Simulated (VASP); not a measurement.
# MgO2 (P-1) in VASP: notebook, part 2 of 2

VASP 6.6.1. Earlier steps stand in the parts before.

**4. Single point, PBEsol (atoms displaced along several vibrational modes)**

Input file INCAR:

```
PREC = Accurate
ENCUT = 600
EDIFF = 1E-6
ISMEAR = 0
SIGMA = 0.05
LREAL = False
LASPH = True
NELM = 120
ALGO = Normal
ISIF = 2
LWAVE = False
LCHARG = True
GGA = PS
LELF = True
LVHAR = True
NBANDS = 23
GGA_COMPAT = False
```

Input file KPOINTS:

```
regular mesh
0
Gamma
  8 8 6
```

Input file POSCAR:

```
MgO2
1.0
   -1.5839843869      2.7435414365      0.0000000000
    1.5839843869      0.9145138122      3.4568788297
    3.1679687738      1.8290276243     -3.4568788297
Mg O
2 4
Direct
   -0.0348488283     -0.0243352041      0.0067244114
    0.5348488283      0.5243352041      0.4932755886
    0.0332847075      0.8757475740      0.5742329516
    0.4667152925      0.3409885764      0.0673989732
    0.0332847075      0.1590114236      0.4326010268
    0.4667152925      0.6242524260      0.9257670484
```

Potentials or basis: VASP PAW PBE potentials, release 64 (Mg, O).

The run is started by

```
> cat potpaw_PBE.64/Mg/POTCAR potpaw_PBE.64/O/POTCAR > POTCAR
> mpirun -np 1 vasp_std > vasp.out
```

OUTCAR:

```text
PREC = Accurate
   ENCUT = 600
   EDIFF = 1E-6
   ISMEAR = 0
   LREAL = False
   LASPH = True
   NELM = 120
   ISIF = 2
   GGA = PS

 ion  position               nearest neighbor table
   1  0.965  0.976  0.007-   6 2.06   6 2.07   5 2.08   4 2.10   4 2.10   3 2.12   2 3.04   2 3.11
                             2 3.26   2 3.32   2 3.64
   2  0.535  0.524  0.493-   3 2.06   3 2.07   4 2.08   5 2.10   5 2.10   6 2.12   1 3.04   1 3.11
                             1 3.26   1 3.32   1 3.64
   3  0.033  0.876  0.574-   5 1.47   2 2.06   2 2.07   1 2.12
   4  0.467  0.341  0.067-   6 1.47   2 2.08   1 2.10   1 2.10
   5  0.033  0.159  0.433-   3 1.47   1 2.08   2 2.10   2 2.10
   6  0.467  0.624  0.926-   4 1.47   1 2.06   1 2.07   2 2.12

  LATTYP: Found a simple monoclinic cell.
 ALAT       =     3.9109274212
 B/A-ratio  =     0.8100300600
 C/A-ratio  =     1.2869144098
 COS(beta)  =    -0.2671904978

  Lattice vectors:

 A1 = (   1.5839843869,   0.9145138122,   3.4568788297)
 A2 = (   1.5839843869,  -2.7435414365,   0.0000000000)
 A3 = (   3.1679687738,   1.8290276243,  -3.4568788297)

Analysis of symmetry for initial positions (statically):
=====================================================================
 Subroutine PRICEL returns:
 Original cell was already a primitive cell.

 Routine SETGRP: Setting up the symmetry group for a
 simple monoclinic supercell.

 Subroutine GETGRP returns: Found  2 space group operations
 (whereof  1 operations were pure point group operations)
 out of a pool of  4 trial point group operations.

The static configuration has the point symmetry C_1 .
 The point group associated with its full space group is S_2 .

Analysis of symmetry for dynamics (positions and initial velocities):
=====================================================================
 Subroutine PRICEL returns:
 Original cell was already a primitive cell.

 Routine SETGRP: Setting up the symmetry group for a
 simple monoclinic supercell.

 Subroutine GETGRP returns: Found  2 space group operations
[... 130 lines left out ...]
   IMIX   =      4    mixing-type and parameters
     AMIX     =   0.40;   BMIX     =  1.00
     AMIX_MAG =   1.60;   BMIX_MAG =  1.00
  volume/ion in A,a.u.               =      10.02        67.59
  Fermi-wavevector in a.u.,A,eV,Ry     =   1.269186  2.398414 21.916720  1.610833
  Thomas-Fermi vector in A             =   2.402241
   LORBIT       =      0    0 simple, 1 ext, 2 COOP (PROOUT), +10 PAW based schemes
   GGA     = PS    functional components
   LHFCALC =     F    Hartree Fock is set to
   AEXX    =    0.0000 exact exchange contribution
   IVDW    =     0    specifies the selected vdW correction
   LEPSILON=     F    determine dielectric tensor
   LRPA    =     F    only Hartree local field effects (RPA)
 non-spin polarized calculation
 Gauss-broadening in eV      SIGMA  =   0.05
  energy-cutoff  :      600.00
  volume of cell :       60.09
 maximum number of plane-waves:      2033
 NGX is ok and might be reduce to    28
   NGX = 13   NGY = 15   NGZ = 21

 number of electron      27.9999998 magnetization

 Free energy of the ion-electron system (eV)
  ---------------------------------------------------
  ext. energy  EPLUGINS =         0.00000000
  ---------------------------------------------------
  free energy    TOTEN  =       -34.29879025 eV

  energy without entropy =      -34.29879025  energy(sigma->0) =      -34.29879025

 E-fermi :   3.2394     XC(G=0): -10.6257

 val. band max:        3.0203844372   @ k =   0.0000   0.5000   0.5000
 cond. band min:       5.4243182663   @ k =   0.0000   0.5000   0.5000
 fundamental gap:      2.4039338291
 Fermi energy:         3.2394299062

 k-point     1 :       0.0000    0.0000    0.0000
  band No.  band energies     occupation
      1     -18.7100      2.00000
      2     -18.0438      2.00000
      3     -12.2752      2.00000
      4     -11.4897      2.00000
      5      -5.0513      2.00000
      6      -3.2784      2.00000
[... 613 lines left out ...]
     22      14.7889      0.00000
     23      17.0196      0.00000

 [... further k-points ...]
[... 5 lines left out ...]
  --------------------------------------------------------------------------------------
  -------------------------------------------------------------------------------------
  Total       -0.5524031     -0.5012610      0.5659682      0.1377207      0.0144911     -0.0392190
  in kB      -14.7285554    -13.3649690     15.0902373      3.6720041      0.3863721     -1.0456848
  external PRESSURE =      -4.3344290 kB  Pullay stress =       0.0000000 kB

 VOLUME and BASIS-vectors are now :
 -----------------------------------------------------------------------------
  energy-cutoff  :      600.00
  volume of cell :       60.09
      direct lattice vectors                 reciprocal lattice vectors
    -1.583984387  2.743541437  0.000000000    -0.157829839  0.273369299 -0.000000000
     1.583984387  0.914513812  3.456878830     0.157829839  0.091123100  0.192852194
     3.167968774  1.829027624 -3.456878830     0.157829839  0.091123100 -0.096426097

 POSITION                                       TOTAL-FORCE (eV/Angst)
 -----------------------------------------------------------------------------------
      0.03796      3.55249      3.34951        -0.083146      0.346137      0.445181
      1.54603      2.84911      0.10737         0.083146     -0.346137     -0.445181
      3.15360      1.94249      1.04230         0.029701     -0.233108     -0.411419
      0.01437      1.71557      0.94577         0.047769      0.279307     -0.151819
      1.56962      1.02798     -0.94577        -0.047769     -0.279307      0.151819
      3.18234      3.54459     -1.04230        -0.029701      0.233108      0.411419
 -----------------------------------------------------------------------------------
    total drift:                                0.000000      0.000000     -0.000000

  FREE ENERGIE OF THE ION-ELECTRON SYSTEM (eV)
  ---------------------------------------------------
  free  energy   TOTEN  =       -34.2987902504 eV

  energy  without entropy=      -34.2987902504  energy(sigma->0) =      -34.29879025
```

OSZICAR:

```text
N       E                     dE             d eps       ncg     rms          rms(c)
DAV:   1     0.148355874011E+03    0.14836E+03   -0.15926E+04  9232   0.126E+03
DAV:   2    -0.278921201509E+02   -0.17625E+03   -0.16810E+03 11408   0.265E+02
DAV:   3    -0.368810823175E+02   -0.89890E+01   -0.89404E+01 11641   0.606E+01
DAV:   4    -0.369357121049E+02   -0.54630E-01   -0.54624E-01  9723   0.525E+00
DAV:   5    -0.369360512585E+02   -0.33915E-03   -0.33914E-03 11750   0.392E-01    0.115E+01
DAV:   6    -0.345801565767E+02    0.23559E+01   -0.42352E+00 10514   0.136E+01    0.505E+00
DAV:   7    -0.343203848634E+02    0.25977E+00   -0.38940E-01 10438   0.460E+00    0.231E+00
DAV:   8    -0.342974734200E+02    0.22911E-01   -0.10280E-01 10059   0.264E+00    0.339E-01
DAV:   9    -0.342985713094E+02   -0.10979E-02   -0.17267E-02 10416   0.873E-01    0.142E-01
DAV:  10    -0.342986776349E+02   -0.10633E-03   -0.76773E-04 10550   0.213E-01    0.508E-02
DAV:  11    -0.342987934364E+02   -0.11580E-03   -0.18772E-04 10513   0.103E-01    0.273E-02
DAV:  12    -0.342987893244E+02    0.41121E-05   -0.59468E-05 11265   0.523E-02    0.366E-03
DAV:  13    -0.342987902504E+02   -0.92603E-06   -0.20791E-06  9539   0.109E-02
   1 F= -.34298790E+02 E0= -.34298790E+02  d E =-.340097E-12
```

Wall time 5.8 min (1 thread of Oxide Virtual Turin-like, shared host); peak memory 0.35 GiB.

Results:

| Quantity | Value |
| --- | --- |
| Free energy | -34.2988 eV |
| Pressure | -0.4 GPa |
| Largest force | 0.570 eV/Å |
| Band gap on the k mesh | 2.40 eV |

Forces in eV/Å, atoms in the order of the input:
```
Mg  -0.083  0.346  0.445
Mg   0.083 -0.346 -0.445
O    0.030 -0.233 -0.411
O    0.048  0.279 -0.152
O   -0.048 -0.279  0.152
O   -0.030  0.233  0.411
```

Caveat: the cell differs from its parent crystal (atoms displaced along several vibrational modes); the PAW data sets were made with another functional, which shifts forces and pressure a little.

**5. Summary**

```csv
cell,gap on the mesh (eV),pressure (GPa),largest force (eV/Å)
"as given, atomic positions A",2.29,-0.6,1.24
"as given, atomic positions B",2.36,-0.6,0.98
"as given, atomic positions C",2.40,-0.4,0.57
```

Alike in all rows: task single point; level PBEsol; potentials or basis VASP PAW PBE potentials, release 64 (Mg, O); no spin polarisation; k mesh 8 × 8 × 6; cutoff (eV) 600; smearing gaussian 0.05 eV.

Caveats: the PAW data sets were made with another functional, which shifts forces and pressure a little; the stress differs along the axes, from -3 to 3 GPa (at least some runs).

Absolute energies hang on the potentials; compare differences alone.
